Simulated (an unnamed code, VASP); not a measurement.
## One calculation of HfO2, two programs

```
Hf O
1.0
     0.00000    2.53668    2.53668
     2.53668    0.00000    2.53668
     2.53668    2.53668    0.00000
Hf O
1 2
Cartesian
  0.0000 0.0000 0.0000
  1.2683 1.2683 1.2683
  3.8050 3.8050 3.8050
```

Alike in both runs: functional PBE; dispersion D3(BJ); k mesh 8 × 8 × 8; occupations gaussian, width 0.02 eV; no spin polarisation.

The unnamed code relaxed the structure, and its values are those at the end. VASP's run is a single point on that final structure, the one shown.

|  | VASP | unnamed code |
| --- | --- | --- |
| version | VASP 6.6.1 | unnamed code |
| potentials or method | VASP PAW PBE potentials, release 64 (Hf_pv, O) | scalar-relativistic, plane waves, PAW |
| plane-wave cutoff (eV) | 600 | 420 |
| valence electrons in the cell | 22 | 38 |

|  | VASP | unnamed code | unnamed code less VASP |
| --- | --- | --- | --- |
| gap on the k mesh at the Fermi level (eV) | 3.80 | 3.78 | -0.015 |
| least direct gap on the mesh (eV) | 3.80 | 3.78 | -0.015 |
| pressure (GPa) | -4.1 | 0.0 | +4.09 |

One of these differences is far larger than is usual between the two programs; its cause wasn't traced. VASP's potentials hold 22 valence electrons a cell and the unnamed code's 38, so a difference there can come from the potentials and not from the codes.

Neither program's run includes spin-orbit coupling.

Run times:

- unnamed code: 2.7 s of wall time on 8 threads of an Intel Xeon Platinum 8375C (Ice Lake), started by `dft run input.yaml --threads 8 --pin off --max-ram 24576MiB --backend cpu --events-out ev --progress --plain --runs-dir out`.

Each time is that of a single run on a shared host, so it is rough. The unnamed code's time covers its whole relaxation, of 7 steps. The unnamed code was a development build.
